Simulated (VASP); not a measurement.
# Ga11O18 (a cell with a defect) in VASP: electric field gradients with PBE

Aim: the electric field gradients of Ga11O18 (a cell with a defect) with PBE.

Everything below comes from runs of VASP 6.6.1. Logs are shortened: lines on timing, memory, paths and dates and some standing lists are left out, and cuts for length are marked.

## Step 1: The cell of the first run

The cell holds a defect, 29 atoms: a = 9.250 Å, b = 5.877 Å, c = 6.416 Å, α = 103.29°, β = 103.90°, γ = 90.00°.

## Step 2: Electric field gradients, PBE, collinear spin

INCAR reads:

```
ALGO     = Normal         # electronic algorithm
EDIFF    = 1E-8           # SCF threshold, eV
ENCUT    = 520            # plane-wave cutoff, eV
GGA      = PE             # functional
GGA_COMPAT= F            
ISIF     = 2              # what is computed and relaxed
ISMEAR   = 0              # smearing method
ISPIN    = 2              # spin polarisation
LASPH    = T              # aspherical terms in the spheres
LCHARG   = F              # write CHGCAR
LEFG     = T            
LORBIT   = 11             # projections on sites
LREAL    = F              # projectors in reciprocal space
LWAVE    = F              # write WAVECAR
MAGMOM   = 0 0 0 0 0 0 0 0 0 0 0 0.02 0.03 0.28 0.01 0.04 0.5 0.41 0.11 0.29 0.41 0.05 0.52 0 0.03 0.02 0.03 0.05 0.03 # initial moments
NBANDS   = 150            # bands
NELM     = 200            # most SCF steps
NUPDOWN  = 3.0            # fixed moment
PREC     = Accurate       # precision mode
SIGMA    = 0.01           # smearing width, eV
```

KPOINTS reads:

```
Automatic mesh
0
Gamma
  1 1 1
  0.25 0.25 0.25
```

POSCAR reads:

```
Ga11O18
1.0
    0.0000000000      9.2496621786      0.0000000000
   -1.3977182419      0.0000000000      5.7085775531
    6.2279771498     -1.5416103631      0.0067278629
Ga O
11 18
Direct
    0.1138363500      0.6858077300      0.6830181200
    0.2194969800      0.3141922700      0.3169818800
    0.3033638300      0.2052623200      0.8201829700
    0.0299695100      0.7947376800      0.1798170300
    0.5528303100      0.3141922700      0.3169818800
    0.6366971600      0.2052623200      0.8201829700
    0.3633028400      0.7947376800      0.1798170300
    0.7805030200      0.6858077300      0.6830181200
    0.8861636500      0.3141922700      0.3169818800
    0.9700304900      0.2052623200      0.8201829700
    0.6966361700      0.7947376800      0.1798170300
    0.1680000300      0.7433109700      0.0080001600
    0.1653333100      0.2566890300      0.9919998400
    0.2754359000      0.4356700600      0.6526153800
    0.0578974400      0.5643299400      0.3473846200
    0.0544983700      0.1091575800      0.3269902200
    0.2788349600      0.8908424200      0.6730097800
    0.5013333600      0.7433109700      0.0080001600
    0.4986666400      0.2566890300      0.9919998400
    0.6087692300      0.4356700600      0.6526153800
    0.3912307700      0.5643299400      0.3473846200
    0.3878317000      0.1091575800      0.3269902200
    0.6121683000      0.8908424200      0.6730097800
    0.8346666900      0.7433109700      0.0080001600
    0.8319999700      0.2566890300      0.9919998400
    0.9421025600      0.4356700600      0.6526153800
    0.7245641000      0.5643299400      0.3473846200
    0.7211650400      0.1091575800      0.3269902200
    0.9455016300      0.8908424200      0.6730097800
```

Potentials or basis: VASP PAW PBE potentials, release 64 (Ga_d, O).

Run with:

```sh
> cat potpaw_PBE.64/Ga_d/POTCAR potpaw_PBE.64/O/POTCAR > POTCAR
> mpirun -np 1 vasp_std > vasp.out
```

OUTCAR:

```text
EDIFF = 1E-8
   ENCUT = 520
   GGA = PE
   ISIF = 2
   ISMEAR = 0
   ISPIN = 2
   LASPH = T
   LORBIT = 11
   LREAL = F
   NELM = 200
   NUPDOWN = 3.0
   PREC = Accurate

 ion  position               nearest neighbor table
   1  0.114  0.686  0.683-  29 1.97  17 1.97  12 1.97  15 2.04  26 2.11  14 2.11
   2  0.219  0.314  0.317-  22 1.97  16 1.97  13 1.97  14 2.04  15 2.11  21 2.11
   3  0.303  0.205  0.820-  17 1.86  13 1.86  19 1.86  14 1.90
   4  0.030  0.795  0.180-  16 1.86  12 1.86  24 1.86  15 1.90
   5  0.553  0.314  0.317-  22 1.97  28 1.97  19 1.97  20 2.04  21 2.11  27 2.11
   6  0.637  0.205  0.820-  23 1.86  19 1.86  25 1.86  20 1.90
   7  0.363  0.795  0.180-  22 1.86  18 1.86  12 1.86  21 1.90
   8  0.781  0.686  0.683-  23 1.97  29 1.97  24 1.97  27 2.04  26 2.11  20 2.11
   9  0.886  0.314  0.317-  16 1.97  28 1.97  25 1.97  26 2.04  15 2.11  27 2.11
  10  0.970  0.205  0.820-  29 1.86  25 1.86  13 1.86  26 1.90
  11  0.697  0.795  0.180-  28 1.86  24 1.86  18 1.86  27 1.90
  12  0.168  0.743  0.008-   4 1.86   7 1.86   1 1.97
  13  0.165  0.257  0.992-   3 1.86  10 1.86   2 1.97
  14  0.275  0.436  0.653-   3 1.90   2 2.04   1 2.11
  15  0.058  0.564  0.347-   4 1.90   1 2.04   2 2.11   9 2.11
  16  0.054  0.109  0.327-   4 1.86   9 1.97   2 1.97
  17  0.279  0.891  0.673-   3 1.86   1 1.97
  18  0.501  0.743  0.008-   7 1.86  11 1.86
  19  0.499  0.257  0.992-   6 1.86   3 1.86   5 1.97
  20  0.609  0.436  0.653-   6 1.90   5 2.04   8 2.11
  21  0.391  0.564  0.347-   7 1.90   5 2.11   2 2.11
  22  0.388  0.109  0.327-   7 1.86   2 1.97   5 1.97
  23  0.612  0.891  0.673-   6 1.86   8 1.97
  24  0.835  0.743  0.008-  11 1.86   4 1.86   8 1.97
  25  0.832  0.257  0.992-   6 1.86  10 1.86   9 1.97
  26  0.942  0.436  0.653-  10 1.90   9 2.04   8 2.11   1 2.11
  27  0.725  0.564  0.347-  11 1.90   8 2.04   5 2.11   9 2.11
  28  0.721  0.109  0.327-  11 1.86   9 1.97   5 1.97
  29  0.946  0.891  0.673-  10 1.86   1 1.97   8 1.97

  LATTYP: Found a triclinic cell.
 ALAT       =     5.8771995001
 B/A-ratio  =     1.6412011400
 C/A-ratio  =     2.7541529841
 COS(alpha) =     0.0064926566
 COS(beta)  =     0.5439765010
 COS(gamma) =     0.7621873503

  Lattice vectors:

 A1 = (   1.3977182419,   0.0000000000,  -5.7085775531)
 A2 = (   7.6256953917,  -1.5416103631,  -5.7018496902)
 A3 = (  -9.6605178158,  -6.1664414524, -11.4306108320)

Analysis of symmetry for initial positions (statically):
=====================================================================
 Subroutine PRICEL returns:
 Original cell was already a primitive cell.
[... 529 lines left out ...]
      3.29526     -0.00000      3.91958         0.165757      0.869048     -0.330150
      1.53500      1.54161      1.79572         0.639723      0.458279      0.597744
      4.82118      1.54161      1.17727        -0.461668      0.229347      0.301640
      0.00908      0.00000      4.53803        -0.051444      0.003218     -0.189841
      1.53500      4.62483      1.79572         0.691361     -0.505875      0.587244
      4.82118      4.62483      1.17727        -0.439705     -0.275584      0.353676
[... 21 lines left out ...]
      1.88392      6.16644      0.62533         0.104336      0.120087      0.086482
      2.94634      7.70805      5.08997        -0.083745     -0.036676      0.055038
 -----------------------------------------------------------------------------------
    total drift:                               -0.000158     -0.000144     -0.000666

  FREE ENERGIE OF THE ION-ELECTRON SYSTEM (eV)
  ---------------------------------------------------
  free  energy   TOTEN  =      -166.2442932946 eV

  energy  without entropy=     -166.2442932946  energy(sigma->0) =     -166.24429329

 Electric field gradients (V/A^2)
---------------------------------------------------------------------
 ion       V_xx      V_yy      V_zz      V_xy      V_xz      V_yz
---------------------------------------------------------------------
   1      -1.850   -12.071    13.921    -1.023    -8.474     1.666
   2      -8.542   -13.453    21.994     0.844   -10.924    -0.194
   3      29.678    -2.838   -26.839    -1.533     8.232    -3.873
   4      31.148    -7.690   -23.458    -0.452     6.652    -0.649
   5      -7.078   -13.910    20.988    -2.141   -10.291    -0.073
   6      30.403    -2.553   -27.850     0.588     7.941     2.238
[... 21 lines left out ...]
  28     -75.750    20.642    55.107    -8.579     0.389     2.747
  29     -90.519    26.855    63.664     2.224     8.357     2.235
---------------------------------------------------------------------

 Electric field gradients after diagonalization (V/A^2)
 (convention: |V_zz| > |V_xx| > |V_yy|)
----------------------------------------------------------------------
 ion       V_xx      V_yy      V_zz     asymmetry (V_yy - V_xx)/ V_zz
----------------------------------------------------------------------
   1     -12.208    -5.528    17.737       0.377
   2     -13.778   -11.727    25.505       0.080
   3     -28.525    -2.454    30.979       0.842
   4     -24.278    -7.676    31.953       0.520
   5     -14.875    -9.491    24.366       0.221
   6     -29.086    -2.403    31.489       0.847
[... 21 lines left out ...]
  28      55.326    21.185   -76.510       0.446
  29      64.264    26.745   -91.008       0.412
----------------------------------------------------------------------

           NMR quadrupolar parameters

 Cq : quadrupolar parameter    Cq=e*Q*V_zz/h
 eta: asymmetry parameters     (V_yy - V_xx)/ V_zz
 Q  : nuclear electric quadrupole moment in mb (millibarn)
----------------------------------------------------------------------
 ion       Cq(MHz)       eta       Q (mb)
----------------------------------------------------------------------
   1       0.043       0.377       1.000
   2       0.062       0.080       1.000
   3       0.075       0.842       1.000
   4       0.077       0.520       1.000
   5       0.059       0.221       1.000
   6       0.076       0.847       1.000
[... 21 lines left out ...]
  28      -0.185       0.446       1.000
  29      -0.220       0.412       1.000
----------------------------------------------------------------------

 total charge

# of ion       s       p       d       tot
------------------------------------------
    1        0.653   0.676  10.214  11.544
    2        0.653   0.676  10.214  11.543
    3        0.735   0.826  10.237  11.798
    4        0.729   0.823  10.245  11.797
    5        0.653   0.675  10.215  11.542
    6        0.734   0.828  10.236  11.798
[... 21 lines left out ...]
   28        1.557   3.481   0.000   5.039
   29        1.556   3.486   0.000   5.042
--------------------------------------------------
tot         35.807  70.294 112.512 218.613

 magnetization (x)

# of ion       s       p       d       tot
------------------------------------------
    1       -0.005  -0.005   0.002  -0.008
    2       -0.005  -0.005   0.002  -0.007
    3       -0.007  -0.007   0.011  -0.003
    4       -0.001  -0.000   0.001  -0.000
    5       -0.005  -0.005   0.000  -0.009
    6       -0.008  -0.008   0.014  -0.002
[... 21 lines left out ...]
   28        0.001   0.048   0.000   0.049
   29       -0.000   0.023   0.000   0.023
--------------------------------------------------
tot         -0.009   2.437   0.058   2.486
```

stdout:

```text
POSCAR found type information on POSCAR GaO
 POSCAR found :  2 types and      29 ions
 scaLAPACK will be used
 -----------------------------------------------------------------------------
[... 19 lines left out ...]
     0.0000628     0.0301813     0.0268007     0.1531446    -0.0370933     0.1275597
     0.0000820     0.0301813     0.0268007     0.1531446    -0.0370933     0.1275597
     0.0001070     0.0301813     0.0268007     0.1531446    -0.0370933     0.1275597
[... 100 lines left out ...]
     0.0000481     0.3527294     0.6559363    20.0217800    -5.6353440   -17.3766572
     0.0000628     0.3527255     0.6559341    20.0214852    -5.6352754   -17.3763668
     0.0000820     0.3527198     0.6559309    20.0210366    -5.6351706   -17.3759259
     0.0001070     0.3527113     0.6559263    20.02
```

It took 15 min on 1 thread of Intel Xeon 8259CL, shared host; peak memory 0.53 GiB.

Results:

```
Free energy                                           : -166.2443 eV
Pressure                                              : 0.5 GPa
Largest force                                         : 1.323 eV/Å
Net moment                                            : 3.00 μB per cell
Site moments                                          : Ga -0.01, -0.00, +0.00 (each value once); O +0.02, +0.03, +0.24, +0.01, +0.04, +0.45, +0.37, +0.10, +0.25, +0.36, +0.47, +0.00, +0.05 (each value once) μB
Largest electric field gradient by atom               : Ga +17.7, +25.5, +31.0, +32.0, +24.4, +31.5, +39.2, +18.4, +22.3, +31.9, +38.4; O -109.2, -106.6, +49.9, +40.9, -80.6, -97.8, -46.0, -87.0, +44.7, -58.2, -83.0, -108.8, -113.0, -108.5, +38.8, +43.3, -76.5, -91.0 V/Å²
Valence electrons inside the program's atomic spheres : Ga 11.54, 11.80, 11.55, 11.79 (each value once); O 5.07, 4.95, 5.04, 4.90, 4.93, 5.05, 4.92, 4.89, 5.03 (each value once)
```

Forces on the atoms (eV/Å):
```
Ga   0.166  0.869 -0.330
Ga   0.640  0.458  0.598
Ga  -0.462  0.229  0.302
Ga  -0.051  0.003 -0.190
Ga   0.691 -0.506  0.587
Ga  -0.440 -0.276  0.354
Ga   0.339  0.188 -0.029
Ga   0.243 -0.804 -0.330
Ga   0.005  0.048  0.185
Ga  -0.026  0.042  0.064
Ga  -0.277 -0.226 -0.201
O    0.024 -0.161  0.054
O    0.187 -0.186  0.045
O   -0.118 -1.083 -0.678
O   -0.102 -0.108  0.034
O    0.066 -0.030 -0.032
O   -0.334 -0.556  0.308
O    0.122  0.030 -0.111
O    0.408  0.016  0.187
O   -0.073  1.113 -0.712
O   -0.879  0.044 -0.668
O   -0.131 -0.043  0.054
O   -0.348  0.583  0.315
O    0.089  0.098  0.065
O    0.248  0.085  0.056
O    0.019  0.001 -0.029
O   -0.027  0.087 -0.036
O    0.104  0.120  0.086
O   -0.084 -0.037  0.055
```

Electric field gradients, principal values (V/Å²):
| atom | least | middle | greatest (by size) |
| --- | --- | --- | --- |
| 1 Ga | -5.528 | -12.208 | 17.737 |
| 2 Ga | -11.727 | -13.778 | 25.505 |
| 3 Ga | -2.454 | -28.525 | 30.979 |
| 4 Ga | -7.676 | -24.278 | 31.953 |
| 5 Ga | -9.491 | -14.875 | 24.366 |
| 6 Ga | -2.403 | -29.086 | 31.489 |
| 7 Ga | -15.082 | -24.150 | 39.233 |
| 8 Ga | -6.506 | -11.846 | 18.352 |
| 9 Ga | -8.489 | -13.817 | 22.306 |
| 10 Ga | -5.778 | -26.076 | 31.854 |
| 11 Ga | -16.610 | -21.797 | 38.407 |
| 12 O | 51.491 | 57.663 | -109.154 |
| 13 O | 49.168 | 57.439 | -106.607 |
| 14 O | -15.380 | -34.558 | 49.939 |
| 15 O | -13.482 | -27.369 | 40.851 |
| 16 O | 21.349 | 59.206 | -80.555 |
| 17 O | 10.189 | 87.653 | -97.842 |
| 18 O | 17.587 | 28.441 | -46.028 |
| 19 O | 40.643 | 46.321 | -86.964 |
| 20 O | -11.294 | -33.368 | 44.662 |
| 21 O | 2.730 | 55.503 | -58.234 |
| 22 O | 18.511 | 64.509 | -83.020 |
| 23 O | 7.994 | 100.844 | -108.837 |
| 24 O | 51.922 | 61.068 | -112.990 |
| 25 O | 50.773 | 57.762 | -108.535 |
| 26 O | -17.145 | -21.669 | 38.813 |
| 27 O | -12.659 | -30.685 | 43.344 |
| 28 O | 21.185 | 55.326 | -76.510 |
| 29 O | 26.745 | 64.264 | -91.008 |

Caveat: the k points lie up to 1.10 Å⁻¹ apart, too coarse for converged energies, forces and pressures; without QUAD_EFG the Cq values of the log hold for a quadrupole moment of 1 mb, not for the nuclei; the total moment is fixed, so each spin has its own Fermi level and the state may be an excited one.
